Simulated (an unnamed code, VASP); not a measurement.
One calculation of BaTe, two programs

Contents of POSCAR:

```
BaTe
1.0
    0.0000000000      3.9141586662      3.9141586662
    3.9141586662      0.0000000000      3.9141586662
    3.9141586662      3.9141586662      0.0000000000
Ba Te
1 1
Direct
    0.0000000000      0.0000000000      0.0000000000
    0.2500000000      0.2500000000      0.2500000000
```

The input INCAR.step1:

```
  PREC = Accurate
  ENCUT = 520
  EDIFF = 1E-5
  ISMEAR = 0
  SIGMA = 0.01
  LREAL = F
  LASPH = T
  NELM = 80
  ALGO = Normal
  ISIF = 2
  LWAVE = T
  LCHARG = F
  GGA = PE
  NBANDS = 15
```

INCAR.step2

```
  PREC = Accurate
  ENCUT = 520
  EDIFF = 1E-7
  ISMEAR = 0
  SIGMA = 0.01
  LREAL = F
  LASPH = T
  NELM = 80
  ALGO = Normal
  ISIF = 2
  LWAVE = F
  LCHARG = F
  GGA = PE
  LHFCALC = T
  AEXX = 0.75
  PRECFOCK = Normal
  ISTART = 1
  NBANDS = 15
```

KPOINTS

```
regular mesh
0
Gamma
  4 4 4
```

Input for the unnamed code:

```yaml
crystal:
  lattice:
    - [0.0, 3.9141586662, 3.9141586662]
    - [3.9141586662, 0.0, 3.9141586662]
    - [3.9141586662, 3.9141586662, 0.0]
  atoms:
    - { symbol: Ba, position: [0.0, 0.0, 0.0] }
    - { symbol: Te, position: [0.25, 0.25, 0.25] }
kpoints:
  mp_grid: { grid: [4, 4, 4] }
hamiltonian:
  xc: { exchange: pbe, correlation: pbe, exx: { coeff: 0.75 } }
scf:
  occupations: { method: fixed }
  n_extra_bands: 4
output:
  forces: true
  stress: true
  eigenvalues: true
```

Alike in both runs: task single point; functional PBE-based global hybrid with a share of 0.75 of exact exchange; k mesh 4 × 4 × 4; no spin polarisation.

|  | VASP | unnamed code |
| --- | --- | --- |
| version | VASP 6.6.1 | unnamed code |
| potentials or method | VASP PAW PBE potentials, release 64 (Ba_sv, Te) | plane waves |
| plane-wave cutoff (eV) | 520 | 420 |
| occupations | gaussian, width 0.01 eV | fixed |
| valence electrons in the cell | 16 | 26 |

```tsv
	VASP	unnamed code	unnamed code less VASP
gap on the k mesh at the Fermi level (eV)	6.99	6.98	-0.004
pressure (GPa)	-0.6	-0.3	+0.25
```

VASP's potentials were made for PBE, not for PBE-based global hybrid. VASP's potentials hold 16 valence electrons a cell and the unnamed code's 26, so a difference there can come from the potentials and not from the codes. The unnamed code's warnings: stress exchange threshold loose, stress scf threshold loose.

Neither program's run includes spin-orbit coupling.

Cost of the runs:

|  | unnamed code | VASP |
| --- | --- | --- |
| wall time | 33 s | not given |
| run on | 4 threads | 1 core |
| processor | Arm Neoverse N1 | AMD EPYC 7R13 (Zen 3) |
| launch command | `dft run input.yaml --threads 4 --pin off --max-ram 3686MiB --backend cpu --events-out ev --progress --plain --runs-dir out` | `mpirun -np 1 vasp_std > vasp.out` |

Each time is that of a single run on a host shared with other jobs, which can slow it. A time includes anything else that the run computed. The unnamed code was a development build. These times show the scale of the cost.
